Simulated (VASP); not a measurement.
# C (Fd-3m) in VASP: notebook

Runs on C. Level: PBE. Tasks: relaxation of cell and atoms, single point.

Program: VASP 6.6.1. These are calculated values, not measurements. Logs are shortened: lines on timing, memory, paths and dates and some standing lists are left out, and cuts for length are marked.

### 1 The cell of the first run

It takes space group Fd-3m (No. 227, cubic). Conventional cell: a = 3.570 Å, b = 3.570 Å, c = 3.570 Å, α = 90.00°, β = 90.00°, γ = 90.00°. Within 2.1 Å of C (site symmetry -43m) lie 4 C at 1.55 Å.

### 2 Relaxation of cell and atoms, PBE

The input, INCAR:

```
SYSTEM = C
  PREC = Accurate
  ENCUT = 600
  EDIFF = 1E-7
  ISMEAR = 0
  SIGMA = 0.01
  LREAL = .False.
  LASPH = .True.
  NELM = 120
  ALGO = Normal
  ISIF = 3
  LWAVE = .False.
  LCHARG = .False.
  GGA = PE
  IBRION = 2
  NSW = 80
  EDIFFG = -0.002
  GGA_COMPAT = .False.
  NELMIN = 4
```

The input, KPOINTS:

```
regular mesh
0
Gamma
  10 10 10
  0 0 0
```

The input, POSCAR:

```
C
1.0
    0.0000000000      1.7850000000      1.7850000000
    1.7850000000      0.0000000000      1.7850000000
    1.7850000000      1.7850000000      0.0000000000
C
2
Direct
    0.0000000000      0.0000000000      0.0000000000
    0.2500000000      0.2500000000      0.2500000000
```

Potentials or basis: VASP PAW PBE potentials, release 64 (C).

Started as:

```console
$ cat potpaw_PBE.64/C/POTCAR > POTCAR
$ mpirun -np 1 vasp_std > vasp.out
```

OUTCAR:

```text
SYSTEM = C
   PREC = Accurate
   ENCUT = 600
   EDIFF = 1E-7
   ISMEAR = 0
   LREAL = .False.
   LASPH = .True.
   NELM = 120
   ISIF = 3
   GGA = PE
   IBRION = 2
   NSW = 80
   EDIFFG = -0.002
   NELMIN = 4

 ion  position               nearest neighbor table
   1  0.000  0.000  0.000-   2 1.55   2 1.55   2 1.55   2 1.55
   2  0.250  0.250  0.250-   1 1.55   1 1.55   1 1.55   1 1.55

  LATTYP: Found a face centered cubic cell.
 ALAT       =     3.5700000000

  Lattice vectors:

 A1 = (   0.0000000000,   1.7850000000,   1.7850000000)
 A2 = (   1.7850000000,   0.0000000000,   1.7850000000)
 A3 = (   1.7850000000,   1.7850000000,   0.0000000000)

Analysis of symmetry for initial positions (statically):
=====================================================================
 Subroutine PRICEL returns:
 Original cell was already a primitive cell.

 Routine SETGRP: Setting up the symmetry group for a
 face centered cubic supercell.

 Subroutine GETGRP returns: Found 48 space group operations
 (whereof 24 operations were pure point group operations)
 out of a pool of 48 trial point group operations.

The static configuration has the point symmetry T_d .
 The point group associated with its full space group is O_h .

Analysis of symmetry for dynamics (positions and initial velocities):
=====================================================================
 Subroutine PRICEL returns:
 Original cell was already a primitive cell.

 Routine SETGRP: Setting up the symmetry group for a
 face centered cubic supercell.

 Subroutine GETGRP returns: Found 48 space group operations
 (whereof 24 operations were pure point group operations)
 out of a pool of 48 trial point group operations.

The dynamic configuration has the point symmetry T_d .
 The point group associated with its full space group is O_h .

 Subroutine INISYM returns: Found 48 space group operations
 (whereof 24 operations are pure point group operations),
 and found     1 'primitive' translations

----------------------------------------------------------------------------------------

                                     Primitive cell

  volume of cell :      11.3748

  direct lattice vectors                    reciprocal lattice vectors
     0.000000000  1.785000000  1.785000000    -0.280112045  0.280112045  0.280112045
     1.785000000  0.000000000  1.785000000     0.280112045 -0.280112045  0.280112045
     1.785000000  1.785000000  0.000000000     0.280112045  0.280112045 -0.280112045

  length of vectors
     2.524371209  2.524371209  2.524371209     0.485168293  0.485168293  0.485168293

  position of ions in fractional coordinates (direct lattice)
     0.000000000  0.000000000  0.000000000
     0.250000000  0.250000000  0.250000000

  ion indices of the primitive-cell ions
   primitive index   ion index
                 1           1
                 2           2

----------------------------------------------------------------------------------------

 KPOINTS: regular mesh

Automatic generation of k-mesh.
 Grid dimensions read from file:
 generate k-points for:   10   10   10

 Generating k-lattice:

  Cartesian coordinates                     Fractional coordinates (reciprocal lattice)
    -0.028011204  0.028011204  0.028011204     0.100000000  0.000000000  0.000000000
     0.028011204 -0.028011204  0.028011204     0.000000000  0.100000000  0.000000000
     0.028011204  0.028011204 -0.028011204     0.000000000  0.000000000  0.100000000

  Length of vectors
     0.048516829  0.048516829  0.048516829

  Shift w.r.t. Gamma in fractional coordinates (k-lattice)
     0.000000000  0.000000000  0.000000000

 Subroutine IBZKPT returns following result:
 ===========================================

 Found     47 irreducible k-points:

 Following reciprocal coordinates:
            Coordinates               Weight
  0.000000  0.000000  0.000000      1.000000
  0.100000  0.000000  0.000000      8.000000
  0.200000  0.000000  0.000000      8.000000
  0.300000  0.000000  0.000000      8.000000
  0.400000  0.000000  0.000000      8.000000
  0.500000  0.000000  0.000000      4.000000
[... 16 lines left out ...]
  0.300000  0.300000  0.000000      6.000000
  0.400000  0.300000  0.000000     24.000000
 [... further k-points ...]
   k-points           NKPTS =     47   k-points in BZ     NKDIM =     47   number of bands    NBANDS=      8
   number of dos      NEDOS =    301   number of ions     NIONS =      2
   total plane-waves  NPLWV =   8000
   dimension x,y,z NGX =    20 NGY =   20 NGZ =   20
   dimension x,y,z NGXF=    40 NGYF=   40 NGZF=   40
   ions per type =               2
   NGX,Y,Z   is equivalent  to a cutoff of  13.17, 13.17, 13.17 a.u.
   NGXF,Y,Z  is equivalent  to a cutoff of  26.34, 26.34, 26.34 a.u.
 SYSTEM =  C
   PREC   = accura    normal or accurate (medium, high low for compatibility)
   ISTART =      0    job   : 0-new  1-cont  2-samecut
   ICHARG =      2    charge: 1-file 2-atom 10-const
   ISPIN  =      1    spin polarized calculation?
   LNONCOLLINEAR =      F non collinear calculations
   LSORBIT =      F    spin-orbit coupling
   LASPH  =      T    aspherical Exc in radial PAW
   ENCUT  =  600.0 eV  44.10 Ry    6.64 a.u.   5.04  5.04  5.04*2*pi/ulx,y,z
   NELM   =    120;   NELMIN=  4; NELMDL= -5     # of ELM steps
   EDIFF  = 0.1E-06   stopping-criterion for ELM
   LREAL  =      F    real-space projection
   EDIFFG = -.2E-02   stopping-criterion for IOM
   NSW    =     80    number of steps for IOM
   IBRION =      2    ionic relax: 0-MD 1-quasi-New 2-CG
   NFREE  =      1    steps in history (QN), initial steepest desc. (CG)
   ISIF   =      3    stress and relaxation
   ISYM   =      2    0-nonsym 1-usesym 2-fastsym
   POTIM  = 0.5000    time-step for ionic-motion
   TEBEG  =    0.0;   TEEND  =   0.0 temperature during run
   PSTRESS=    0.0 pullay stress
   NELECT =       8.0000    total number of electrons
   NUPDOWN=      -1.0000    fix difference up-down
   EMIN   =  10.00;   EMAX   =-10.00  energy-range for DOS
   EFERMI =   0.00;   METHOD = LEGACY
   ISMEAR =     0;   SIGMA  =   0.01  broadening in eV -4-tet -1-fermi 0-gaus
   EFERMI_NEDOS =   21; number of points for ismear=-14 and -15
   IALGO  =     38    algorithm
   IMIX   =      4    mixing-type and parameters
     AMIX     =   0.40;   BMIX     =  1.00
     AMIX_MAG =   1.60;   BMIX_MAG =  1.00
  volume/ion in A,a.u.               =       5.69        38.38
  Fermi-wavevector in a.u.,A,eV,Ry     =   1.455872  2.751200 28.838420  2.119564
  Thomas-Fermi vector in A             =   2.572856
   LORBIT       =      0    0 simple, 1 ext, 2 COOP (PROOUT), +10 PAW based schemes
   GGA     = PE    functional components
   LHFCALC =     F    Hartree Fock is set to
   AEXX    =    0.0000 exact exchange contribution
   IVDW    =     0    specifies the selected vdW correction
   LEPSILON=     F    determine dielectric tensor
   LRPA    =     F    only Hartree local field effects (RPA)
 conjugate gradient relaxation of ions
 non-spin polarized calculation
 Gauss-broadening in eV      SIGMA  =   0.01
  energy-cutoff  :      600.00
  volume of cell :       11.37
 maximum number of plane-waves:       392
   NGX =  9   NGY =  9   NGZ =  9

--------------------------------------- Ionic step        1  -------------------------------------------

 number of electron       7.9999999 magnetization

 Free energy of the ion-electron system (eV)
  ---------------------------------------------------
  ext. energy  EPLUGINS =         0.00000000
  ---------------------------------------------------
  free energy    TOTEN  =       -18.19039627 eV

  energy without entropy =      -18.19039627  energy(sigma->0) =      -18.19039627

------------------------ aborting loop because EDIFF is reached ----------------------------------------

  FORCE on cell =-STRESS in cart. coord.  units (eV):
  Direction    XX          YY          ZZ          XY          YZ          ZX
  --------------------------------------------------------------------------------------
  -------------------------------------------------------------------------------------
  Total        0.0406498      0.0406498      0.0406498     -0.0000000      0.0000000      0.0000000
  in kB        5.7256437      5.7256437      5.7256437     -0.0000000      0.0000000      0.0000000
  external PRESSURE =       5.7256437 kB  Pullay stress =       0.0000000 kB

 VOLUME and BASIS-vectors are now :
 -----------------------------------------------------------------------------
  energy-cutoff  :      600.00
  volume of cell :       11.37
      direct lattice vectors                 reciprocal lattice vectors
     0.000000000  1.785000000  1.785000000    -0.280112045  0.280112045  0.280112045
     1.785000000  0.000000000  1.785000000     0.280112045 -0.280112045  0.280112045
     1.785000000  1.785000000  0.000000000     0.280112045  0.280112045 -0.280112045
[... 37 lines left out ...]
 POSITION                                       TOTAL-FORCE (eV/Angst)
 -----------------------------------------------------------------------------------
      3.57350      3.57350      3.57350        -0.000000     -0.000000     -0.000000
      0.89338      0.89338      0.89338         0.000000      0.000000      0.000000
 -----------------------------------------------------------------------------------
    total drift:                                0.000000      0.000000      0.000000

  FREE ENERGIE OF THE ION-ELECTRON SYSTEM (eV)
  ---------------------------------------------------
  free  energy   TOTEN  =       -18.1903814329 eV

  energy  without entropy=      -18.1903814329  energy(sigma->0) =      -18.19038143

--------------------------------------- Ionic step        3  -------------------------------------------

 number of electron       7.9999999 magnetization

 Free energy of the ion-electron system (eV)
  ---------------------------------------------------
  ext. energy  EPLUGINS =         0.00000000
  ---------------------------------------------------
  free energy    TOTEN  =       -18.19042241 eV

  energy without entropy =      -18.19042241  energy(sigma->0) =      -18.19042241

 E-fermi :   9.7135     XC(G=0): -13.2304

 val. band max:        9.6701963547   @ k =   0.0000   0.0000   0.0000
 cond. band min:      13.8314089950   @ k =   0.4000   0.4000   0.0000
 fundamental gap:      4.1612126403
 Fermi energy:         9.7135047114

 k-point     1 :       0.0000    0.0000    0.0000
  band No.  band energies     occupation
      1     -11.7520      2.00000
      2       9.6702      2.00000
      3       9.6702      2.00000
      4       9.6702      2.00000
      5      15.2493      0.00000
      6      15.2493      0.00000
      7      15.2493      0.00000
      8      22.9091      0.00000

 k-point     2 :       0.1000    0.0000    0.0000
  band No.  band energies     occupation
      1     -11.4762      2.00000
      2       7.9999      2.00000
      3       9.2256      2.00000
      4       9.2256      2.00000
      5      15.8330      0.00000
      6      15.8330      0.00000
      7      16.1863      0.00000
      8      23.1498      0.00000
[... 221 lines left out ...]
 k-point    23 :       0.3000    0.3000    0.0000
  band No.  band energies     occupation
      1      -8.4900      2.00000
      2       3.5978      2.00000
      3       4.8040      2.00000
      4       4.8040      2.00000
      5      13.8955      0.00000
      6      18.3321      0.00000
      7      22.7203      0.00000
      8      22.7203      0.00000

 k-point    24 :       0.4000    0.3000    0.0000
  band No.  band energies     occupation
      1      -7.1759      2.00000
      2       1.6297      2.00000
      3       3.7108      2.00000
      4       4.3346      2.00000
      5      14.4516      0.00000
      6      17.6735      0.00000
      7      23.7033      0.00000
      8      23.7553      0.00000

 [... further k-points ...]
[... 5 lines left out ...]
  --------------------------------------------------------------------------------------
  -------------------------------------------------------------------------------------
  Total        0.0007385      0.0007385      0.0007385     -0.0000000     -0.0000000      0.0000000
  in kB        0.1038834      0.1038834      0.1038834     -0.0000000     -0.0000000      0.0000000
  external PRESSURE =       0.1038834 kB  Pullay stress =       0.0000000 kB

 VOLUME and BASIS-vectors are now :
 -----------------------------------------------------------------------------
  energy-cutoff  :      600.00
  volume of cell :       11.39
      direct lattice vectors                 reciprocal lattice vectors
    -0.000000000  1.785772912  1.785772912    -0.279990808  0.279990808  0.279990808
     1.785772912 -0.000000000  1.785772912     0.279990808 -0.279990808  0.279990808
     1.785772912  1.785772912 -0.000000000     0.279990808  0.279990808 -0.279990808

 POSITION                                       TOTAL-FORCE (eV/Angst)
 -----------------------------------------------------------------------------------
      0.00000      0.00000      0.00000        -0.000000      0.000000     -0.000000
      0.89289      0.89289      0.89289         0.000000     -0.000000      0.000000
 -----------------------------------------------------------------------------------
    total drift:                                0.000000      0.000000      0.000000

  FREE ENERGIE OF THE ION-ELECTRON SYSTEM (eV)
  ---------------------------------------------------
  free  energy   TOTEN  =       -18.1904224148 eV

  energy  without entropy=      -18.1904224148  energy(sigma->0) =      -18.19042241

 reached required accuracy - stopping structural energy minimisation
```

Run time: 8.6 s. Hardware: 1 thread of Intel Xeon (Emerald Rapids), shared host; peak memory 0.11 GiB.

Results:

- Free energy: -18.1904 eV
- Relaxed volume: 5.69 Å³/atom
- Relaxed cell: a = 2.525 Å, b = 2.525 Å, c = 2.525 Å, α = 60.00°, β = 60.00°, γ = 60.00°
- Space group after relaxing (to 0.1 Å): Fd-3m (No. 227)
- Energy gained by relaxing: 0.0 meV/atom
- Ionic steps: 3
- Pressure after relaxing: 0.0 GPa
- Band gap on the k mesh: 4.16 eV (least direct gap 5.58 eV)

Final structure:
```cif
data_structure
_symmetry_space_group_name_H-M 'P 1'
_symmetry_Int_Tables_number 1
_cell_length_a 2.5255
_cell_length_b 2.5255
_cell_length_c 2.5255
_cell_angle_alpha 60.000
_cell_angle_beta 60.000
_cell_angle_gamma 60.000
_cell_volume 11.39
loop_
_atom_site_label
_atom_site_type_symbol
_atom_site_fract_x
_atom_site_fract_y
_atom_site_fract_z
_atom_site_occupancy
C1 C 0.00000 0.00000 0.00000 1
C2 C 0.25000 0.25000 0.25000 1
```

Levels at points of the mesh, in eV from the valence-band top:
| k point | band 1 | band 2 | band 3 | band 4 | band 5 | band 6 | band 7 | band 8 |
| --- | --- | --- | --- | --- | --- | --- | --- | --- |
| (0.00, 0.00, 0.00) | -21.42 | 0.00 | 0.00 | 0.00 | 5.58 | 5.58 | 5.58 | 13.24 |
| (0.50, 0.00, 0.00) | -15.67 | -13.33 | -2.79 | -2.79 | 8.44 | 8.44 | 8.79 | 15.66 |
| (0.50, 0.50, 0.00) | -12.74 | -12.74 | -6.27 | -6.27 | 4.75 | 4.75 | 16.74 | 16.74 |

A k mesh can miss the band edges.

### 3 Single point, PBE

The input, INCAR:

```
PREC = Accurate
ENCUT = 600
EDIFF = 1E-6
ISMEAR = 0
SIGMA = 0.01
LREAL = F
LASPH = T
NELM = 120
ALGO = Normal
ISIF = 2
LWAVE = F
LCHARG = T
GGA = PE
LELF = T
LVHAR = T
NBANDS = 11
GGA_COMPAT = F
```

The input, KPOINTS:

```
Automatic mesh
0
Gamma
  10 10 10
```

The input, POSCAR:

```
C
1.0
    0.0000000000      1.7858130120      1.7858130120
    1.7858130120      0.0000000000      1.7858130120
    1.7858130120      1.7858130120      0.0000000000
C
2
Direct
    0.0000000000      0.0000000000      0.0000000000
    0.2500000000      0.2500000000      0.2500000000
```

Potentials or basis: VASP PAW PBE potentials, release 64 (C).

Started as:

```console
$ cat potpaw_PBE.64/C/POTCAR > POTCAR
$ mpirun -np 1 vasp_std > vasp.out
```

It took 7.3 s on 1 thread of Intel Xeon 8481C, shared host; peak memory 0.12 GiB.

It converged, with:

* Free energy: -18.1904 eV
* Pressure: 0.0 GPa
* Band gap on the k mesh: 4.16 eV (least direct gap 5.58 eV)

Levels at points of the mesh, in eV from the valence-band top:
```csv
k point,band 1,band 2,band 3,band 4,band 5,band 6,band 7,band 8
"(0.00, 0.00, 0.00)",-21.42,0.00,0.00,0.00,5.58,5.58,5.58,13.24
"(0.50, 0.00, 0.00)",-15.67,-13.33,-2.79,-2.79,8.44,8.44,8.79,15.66
"(0.50, 0.50, 0.00)",-12.74,-12.74,-6.27,-6.27,4.75,4.75,16.74,16.74
```

A k mesh can miss the band edges.
